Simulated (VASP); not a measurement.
A run of VASP 6.6.1:

File POSCAR:

```
MgZn3S4
1.0
    5.4547990000      0.0000000000      0.0000000000
    0.0000000000      5.4547990000      0.0000000000
    0.0000000000      0.0000000000      5.4547990000
Mg Zn S
1 3 4
Direct
    0.5000000000      0.5000000000      0.5000000000
    0.0000000000      0.0000000000      0.5000000000
    0.0000000000      0.5000000000      0.0000000000
    0.5000000000      0.0000000000      0.0000000000
    0.7563350000      0.7563350000      0.2436650000
    0.7563350000      0.2436650000      0.7563350000
    0.2436650000      0.7563350000      0.7563350000
    0.2436650000      0.2436650000      0.2436650000
```

The input INCAR.step1:

```
ALGO = Normal
EDIFF = 1E-5
ENCUT = 660
GGA = PE
GGA_COMPAT = F
ISMEAR = 0
LASPH = T
LCHARG = F
LREAL = F
LWAVE = T
NBANDS = 41
NELM = 120
PREC = Accurate
SIGMA = 0.01
```

Contents of INCAR.step2:

```
ALGO = Normal
EDIFF = 1E-6
ENCUT = 660
GGA_COMPAT = F
ISIF = 2
ISMEAR = 0
ISTART = 1
LASPH = T
LCHARG = T
LELF = T
LMIXTAU = T
LREAL = F
LVHAR = T
LWAVE = F
METAGGA = R2SCAN
NBANDS = 41
NELM = 120
PREC = Accurate
SIGMA = 0.01
```

KPOINTS

```
k-points
0
Gamma
  3 3 3
```

Potentials or basis: VASP PAW PBE potentials, release 64 (Mg, Zn, S).

Run with:

```console
$ cat potpaw_PBE.64/Mg/POTCAR potpaw_PBE.64/Zn/POTCAR potpaw_PBE.64/S/POTCAR > POTCAR
$ cp INCAR.step1 INCAR
$ mpirun -np 1 vasp_std > vasp.out
$ cp INCAR.step2 INCAR
$ mpirun -np 1 vasp_std > vasp.out
```

Hardware: 1 thread of Intel Xeon 8481C, with other jobs on the host.

Task: How long does it take, and how much memory?

Result: Run time: 4.7 min on 1 thread of Intel Xeon 8481C (shared host), peak memory 0.38 GiB. Counts: k points 4.
